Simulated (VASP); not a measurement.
Input of a VASP 6.6.1 run:

File INCAR:

```
ALGO = Normal ; EDIFF = 1E-6
ENCUT = 520 ; GGA = PE
ISIF = 2 ; ISMEAR = 0
ISPIN = 2 ; LASPH = T
LCHARG = F ; LMAXMIX = 4
LORBIT = 11 ; LREAL = F
LWAVE = F ; MAGMOM = 3 0 0 0 0
NBANDS = 30 ; NELM = 150
PREC = Accurate ; SIGMA = 0.1
```

KPOINTS

```
k-points
0
Gamma
  4 4 4
```

POSCAR

```
CoBr4
1.0
    5.6591333500      0.0000000000      0.0000000000
    0.0000000000      5.6591333500      0.0000000000
    0.0000000000      0.0000000000      5.6591333500
Co Br
1 4
Direct
    0.0000000000      0.0000000000      0.0000000000
    0.2437810800      0.7562189200      0.7562189200
    0.7562189200      0.2437810800      0.7562189200
    0.7562189200      0.7562189200      0.2437810800
    0.2437810800      0.2437810800      0.2437810800
```

Potentials or basis: VASP PAW PBE potentials, release 64 (Co, Br).

Command:

```sh
$ cat potpaw_PBE.64/Co/POTCAR potpaw_PBE.64/Br/POTCAR > POTCAR
$ mpirun -np 1 vasp_std > vasp.out
```

Q: Estimate the band gap on the k mesh.

A: Zero (filled and empty bands overlap).

Q: Estimate the pressure.

A: -2.4 GPa.

Forces in eV/Å, atoms in the order of the input:
```
Co   0.000  0.000  0.000
Br  -0.573  0.573  0.573
Br   0.573 -0.573  0.573
Br   0.573  0.573 -0.573
Br  -0.573 -0.573 -0.573
```

Caveat: semilocal functionals often make such compounds metallic where correlation or magnetic order opens a gap, which also shifts bond lengths.

The PBE single point behind this (5 atoms in its input) took 1.8 min on one MPI rank of AMD EPYC 7R13 (Zen 3). The host was shared with other jobs.
